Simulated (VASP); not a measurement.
Input of a VASP 6.6.1 run:

The input INCAR:

```
PREC = Accurate ; ENCUT = 500
EDIFF = 1E-7 ; ISMEAR = -1
SIGMA = 0.1 ; LREAL = F
LASPH = T ; NELM = 120
ALGO = Normal ; ISIF = 3
LWAVE = F ; LCHARG = F
GGA = PE ; IBRION = 2
NSW = 60 ; EDIFFG = -0.005
GGA_COMPAT = F ; NELMIN = 4
```

Contents of KPOINTS:

```
regular mesh
0
Gamma
  17 17 17
```

File POSCAR:

```
Zn
1.0
    0.0000000000      1.9641097993      1.9641097993
    1.9641097993      0.0000000000      1.9641097993
    1.9641097993      1.9641097993      0.0000000000
Zn
1
Direct
    0.0000000000      0.0000000000      0.0000000000
```

Potentials or basis: VASP PAW PBE potentials, release 64 (Zn).

Launch:

```console
$ cat potpaw_PBE.64/Zn/POTCAR > POTCAR
$ mpirun -np 1 vasp_std > vasp.out
```

Question: Predict the space group after relaxing (to 0.1 Å).

Answer: Fm-3m (No. 225).

Question: What does it give for the band gap on the k mesh?

Answer: Zero (bands 6 and 7 overlap by 2.61 eV).

Question: Estimate the relaxed volume.

Answer: 15.24 Å³/atom.

Question: Estimate the relaxed cell.

Answer: a = 2.783 Å, b = 2.783 Å, c = 2.783 Å, α = 60.00°, β = 60.00°, γ = 60.00°.

Final structure:
```
Zn
1.0
     0.00000    1.96791    1.96791
     1.96791    0.00000    1.96791
     1.96791    1.96791    0.00000
Zn
1
Direct
  0.00000 0.00000 0.00000
```

Timing: the PBE cell relaxation behind this needed 24 s of wall time on one MPI rank of Intel Xeon 8481C. The host was shared with other jobs.
